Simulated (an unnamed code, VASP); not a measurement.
**Two plane-wave programs on GeS**

```
CELL_PARAMETERS angstrom
10.82723 0.00000 0.00000
0.00000 3.59053 0.00000
0.00000 0.00000 4.54676
ATOMIC_POSITIONS crystal
Ge 0.12819 0.25000 0.13580
Ge 0.37181 0.75000 0.63580
Ge 0.62819 0.25000 0.36420
Ge 0.87181 0.75000 0.86420
S 0.84466 0.25000 0.51302
S 0.65534 0.75000 0.01302
S 0.34466 0.25000 0.98698
S 0.15534 0.75000 0.48698
```

Alike in both runs: functional r2SCAN; k mesh 4 × 8 × 6; occupations gaussian, width 0.02 eV; no spin polarisation.

The unnamed code relaxed the structure, and its values are those at the end. VASP's run is a single point on that final structure, the one shown.

|  | VASP | unnamed code |
| --- | --- | --- |
| version | VASP 6.6.1 | unnamed code |
| potentials or method | VASP PAW PBE potentials, release 64 (Ge_d, S) | scalar-relativistic, plane waves, PAW |
| plane-wave cutoff (eV) | 550 | 500 |
| valence electrons in the cell | 80 | 80 |

|  | VASP | unnamed code | unnamed code less VASP |
| --- | --- | --- | --- |
| gap on the k mesh at the Fermi level (eV) | 1.36 | 1.36 | -0.001 |
| least direct gap on the mesh (eV) | 1.36 | 1.36 | -0.001 |
| pressure (GPa) | 0.0 | 0.0 | +0.01 |

VASP's potentials were made for PBE, not for r2SCAN. With one functional, cell and mesh, what is left measures potentials, basis and numerics.

Time and hardware:

|  | unnamed code | VASP |
| --- | --- | --- |
| wall time | 100 s | not given |
| run on | 4 threads | 1 core |
| processor | Arm Neoverse V2 | virtual AMD Turin |
| launch command | `dft run input.yaml --threads 4 --pin off --max-ram 10240MiB --backend cpu --events-out ev --progress --plain --runs-dir out` | `mpirun -np 1 vasp_std > vasp.out` |

Each time is that of a single run on a shared host, so it is rough. The unnamed code's time covers its whole relaxation, of 8 steps. The unnamed code was a development build. These times show the scale of the cost.
